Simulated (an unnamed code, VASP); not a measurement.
## Os in VASP and in the unnamed code

Contents of INCAR:

```
PREC = Accurate ; ENCUT = 600
EDIFF = 1E-7 ; ISMEAR = 0
SIGMA = 0.1 ; LREAL = F
LASPH = T ; NELM = 120
ALGO = Normal ; ISIF = 3
LWAVE = F ; LCHARG = F
GGA = PE ; IBRION = 2
NSW = 90 ; EDIFFG = -0.04
GGA_COMPAT = F ; NELMIN = 4
```

The input KPOINTS:

```
regular mesh
0
Gamma
  6 6 4
```

The input POSCAR:

```
Os
1.0
    2.9400607200      0.0000000000      0.0000000000
   -1.4700303600      2.5461672700      0.0000000000
    0.0000000000      0.0000000000      7.1538171200
Os
2
Direct
    0.0000000000      0.0000000000      0.3745145100
    0.0000000000      0.0000000000      0.6254854900
```

Input for the unnamed code:

```yaml
crystal:
  lattice:
    - [2.94006072, 0.0, 0.0]
    - [-1.47003036, 2.54616727, 0.0]
    - [0.0, 0.0, 7.15381712]
  atoms:
    - { symbol: Os, position: [0.0, 0.0, 0.37451451] }
    - { symbol: Os, position: [0.0, 0.0, 0.62548549] }
basis:
  ecutwfc: 420
kpoints:
  mp_grid: { grid: [6, 6, 4] }
hamiltonian:
  xc: pbe
scf:
  occupations: { method: gaussian, width: 0.1 }
  lower_state_search: "off"
output:
  forces: true
  stress: true
  eigenvalues: true
relax:
  adjacent_minimum: "off"
  f_tol: 0.04
  max_steps: 70
  cell: { stress_tol: 0.4 }
```

Alike in both runs: task relaxation of cell and atoms; functional PBE; k mesh 6 × 6 × 4; occupations gaussian, width 0.1 eV; no spin polarisation.

```csv
,VASP,unnamed code
version,VASP 6.6.1,unnamed code
potentials or method,"VASP PAW PBE potentials, release 64 (Os), cutoff 600 eV","scalar-relativistic, plane waves, PAW"
valence electrons in the cell,16,32
```

```csv
,VASP,unnamed code,unnamed code less VASP
"gap on the k mesh at the Fermi level, each at its own relaxed structure (eV)",none,none,-
relaxed volume (Å³/atom),17.42,17.46,+0.034
relaxed cell length with the largest relative difference (Å),5.625,5.637,+0.0128
```

A gap of «none» marks a metal or a gap that the smearing closes. VASP's potentials hold 16 valence electrons a cell and the unnamed code's 32, so a difference there can come from the potentials and not from the codes.

The k mesh is coarse, so the values compare programs but aren't converged. Spin-orbit coupling is off throughout. Noted on VASP's run: the volume moved by over 15 %.

Time and hardware:

|  | VASP | unnamed code |
| --- | --- | --- |
| wall time | not given | 18 s |
| run on | 1 core | 1 thread |
| processor | Intel Xeon Platinum 8375C (Ice Lake) | Arm Neoverse V2 |
| launch command | `mpirun -np 1 vasp_std > vasp.out` | `dft run input.yaml --threads 1 --pin off --max-ram 2560MiB --backend cpu --events-out ev --progress --plain --runs-dir out` |

Each time is that of a single run on a host shared with other jobs, which can slow it. The unnamed code's time covers its whole relaxation, of 16 steps. The unnamed code was a development build. These times show the scale of the cost.
